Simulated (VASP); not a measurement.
Set up this calculation in VASP 6.6.1, as the native input.

```
Task                   : single point
Functional             : PBEsol
Dispersion             : D4
Potentials or basis    : VASP PAW PBE potentials, release 64 (Hf_pv)
Cutoff                 : 400 eV
k mesh                 : 12 × 12 × 1
Occupations            : methfessel-paxton, width 0.1 eV
Spin                   : no spin polarisation
Dipole correction      : yes
Further INCAR settings : ALGO = Normal; EDIFF = 1e-06; NBANDS = 22; NELMDL = -8
```

The structure of Hf lies in POSCAR:

```
Hf
1.0
    3.1854210977      0.0000000000      0.0000000000
   -1.5927105489      2.7586555924      0.0000000000
    0.0000000000      0.0000000000     25.0752403943
Hf
3
Direct
    0.6666666667      0.3333333333      0.2791598362
    0.3333333333      0.6666666667      0.3730184099
    0.6666666667      0.3333333333      0.4721021701
```

These files were run (other wordings do the same):

INCAR

```
PREC = Accurate
ENCUT = 400
EDIFF = 1E-6
ISMEAR = 1
SIGMA = 0.1
LREAL = False
LASPH = True
NELM = 120
ALGO = Normal
ISIF = 2
LWAVE = False
LCHARG = False
LDIPOL = True
IDIPOL = 3
DIPOL = 0.5 0.5 0.375
GGA = PS
IVDW = 13
NBANDS = 22
GGA_COMPAT = False
NELMDL = -8
```

KPOINTS

```
Automatic mesh
0
Gamma
  12 12 1
```

Potentials or basis: VASP PAW PBE potentials, release 64 (Hf_pv).

The run is started by

```console
$ cat potpaw_PBE.64/Hf_pv/POTCAR > POTCAR
$ mpirun -np 1 vasp_std > vasp.out
```

Results of the run:

```json
{
  "Largest force": "0.478 eV/Å",
  "Band gap on the k mesh": "zero (bands 15 and 16 overlap by 1.26 eV)",
  "Dispersion energy per atom": "-0.076 eV"
}
```

Caveat: the PAW data sets were made with another functional, which shifts forces and pressure a little; spin-orbit coupling is left out, which moves the levels of the heavy elements.

It took 3.4 min on 1 thread of Intel(R) Xeon(R) Processor (Emerald Rapids), with other jobs on the host, peak memory 0.31 GiB.
